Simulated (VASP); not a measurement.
# BeH2: relaxation of cell and atoms with PBE

Crystal: BeH2.

```
Be H
1.0
     3.85694    0.00000    0.00000
    -1.92847    3.34021    0.00000
     0.00000    0.00000    4.22341
Be H
3 6
Direct
  0.00000 0.50000 0.33333
  0.50000 0.50000 0.66667
  0.50000 0.00000 0.00000
  0.80239 0.60478 0.50000
  0.19761 0.39522 0.50000
  0.80239 0.19761 0.16667
  0.19761 0.80239 0.16667
  0.39522 0.19761 0.83333
  0.60478 0.80239 0.83333
```

The cell was generated, and may not be a known phase.

- Program: VASP 6.6.1
- Task: relaxation of cell and atoms
- Functional: PBE
- Potentials or basis: VASP PAW PBE potentials, release 64 (Be, H)
- Cutoff: 600 eV
- k mesh: 6 × 6 × 4
- Occupations: gaussian, width 0.1 eV
- Spin: no spin polarisation
- Dipole correction: no
- Further INCAR settings: ALGO = Normal; EDIFF = 1e-07; IBRION = 2; EDIFFG = -0.04; NSW = 90; ISIF = 3

```
Relaxed volume                        : 8.70 Å³/atom
Relaxed cell                          : a = 4.364 Å, b = 4.364 Å, c = 4.748 Å, α = 90.00°, β = 90.00°, γ = 120.00°
Space group after relaxing (to 0.1 Å) : P6_422 (No. 181)
Energy gained by relaxing             : 229.8 meV/atom
Ionic steps                           : 8
Pressure after relaxing               : 0.0 GPa
Largest force after relaxing          : 0.023 eV/Å
Band gap on the k mesh                : 6.09 eV (least direct gap 6.64 eV)
```

Forces in eV/Å, atoms in the order of the input:
```
Be   0.000  0.000  0.000
Be   0.000  0.000  0.000
Be   0.000  0.000  0.000
H    0.000  0.023  0.000
H    0.000 -0.023  0.000
H    0.020 -0.011  0.000
H   -0.020  0.011  0.000
H   -0.020 -0.011  0.000
H    0.020  0.011  0.000
```

Stress tensor (GPa, compression positive):
```
 0.14  0.00  0.00
 0.00  0.14  0.00
 0.00  0.00 -0.31
```

Step by step:
| step | energy change (eV) | largest force (eV/Å) | pressure (GPa) | volume (Å³) |
| --- | --- | --- | --- | --- |
| 1 | 0.0000 | 1.1905 | 33.56 | 54.41 |
| 2 | -1.6877 | 0.4001 | 11.30 | 65.00 |
| 3 | -1.9107 | 0.4385 | -4.12 | 80.30 |
| 4 | -2.0330 | 0.1716 | 0.07 | 74.67 |
| 5 | -2.0345 | 0.1414 | 0.58 | 74.09 |
| 6 | -2.0420 | 0.1236 | 0.53 | 74.50 |
| 7 | -2.0590 | 0.0720 | 0.35 | 75.75 |
| 8 | -2.0681 | 0.0226 | -0.01 | 78.29 |

Final structure:
```
CELL_PARAMETERS angstrom
4.36357 0.00000 0.00000
-2.18178 3.77896 0.00000
0.00000 0.00000 4.74770
ATOMIC_POSITIONS crystal
Be 0.00000 0.50000 0.33333
Be 0.50000 0.50000 0.66667
Be 0.50000 0.00000 0.00000
H 0.80720 0.61441 0.50000
H 0.19280 0.38559 0.50000
H 0.80720 0.19280 0.16667
H 0.19280 0.80720 0.16667
H 0.38559 0.19280 0.83333
H 0.61441 0.80720 0.83333
```

Levels at points of the mesh, in eV from the valence-band top:
| k point | band 4 | band 5 | band 6 | band 7 | band 8 | band 9 |
| --- | --- | --- | --- | --- | --- | --- |
| (0.00, 0.00, 0.00) | -0.73 | -0.73 | -0.26 | 7.61 | 7.61 | 9.22 |
| (0.50, 0.00, 0.00) | -0.94 | -0.69 | -0.63 | 6.40 | 6.49 | 8.08 |
| (0.00, 0.00, 0.50) | -0.23 | -0.23 | 0.00 | 7.11 | 7.11 | 7.68 |
| (0.50, 0.00, 0.50) | -1.98 | -0.78 | -0.55 | 6.09 | 6.52 | 8.56 |

It took 81 s on 1 thread of Intel(R) Xeon(R) Processor (Emerald Rapids), on a shared host, peak memory 0.19 GiB.

Caveat: the volume moved by over 15 % at a fixed basis, so the end points are rough. A k mesh can miss the band edges.
